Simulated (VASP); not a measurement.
A run of VASP 6.6.1 is set up as follows.

Contents of INCAR:

```
SYSTEM = As
  PREC = Accurate
  ENCUT = 500
  EDIFF = 1E-6
  ISMEAR = -1
  SIGMA = 0.1
  LREAL = .FALSE.
  LASPH = .TRUE.
  NELM = 120
  ALGO = Normal
  ISIF = 2
  LWAVE = .FALSE.
  LCHARG = .FALSE.
  GGA = PS
  NBANDS = 18
  GGA_COMPAT = .FALSE.
```

The input KPOINTS:

```
regular mesh
0
G
  12 12 4
  0 0 0
```

The input POSCAR:

```
As
1.0
    2.9333990087      0.0000000000      0.0000000000
   -1.4666995043      2.5403980610      0.0000000000
    0.0000000000      0.0000000000      9.8872795742
As
4
Direct
    0.0000000000      0.0000000000      1.0000000000
    0.0000000000      0.0000000000      0.5000000000
    0.3333333333      0.6666666667      0.2500000000
    0.6666666667      0.3333333333      0.7500000000
```

Potentials or basis: VASP PAW PBE potentials, release 64 (As).

Run with:

```bash
$ cat potpaw_PBE.64/As/POTCAR > POTCAR
$ mpirun -np 1 vasp_std > vasp.out
```

**Question.** What does it give for the band gap on the k mesh?

**Answer.** Zero (bands 10 and 11 overlap by 8.40 eV).

**Question.** Predict the pressure.

**Answer.** 0.2 GPa.

Caveat: the PAW data sets were made with another functional, which shifts forces and pressure a little.

The PBEsol single point behind this (4 atoms in its input) took 51 s on one MPI rank of Intel Xeon (Emerald Rapids). The host was shared, so the time is rough.
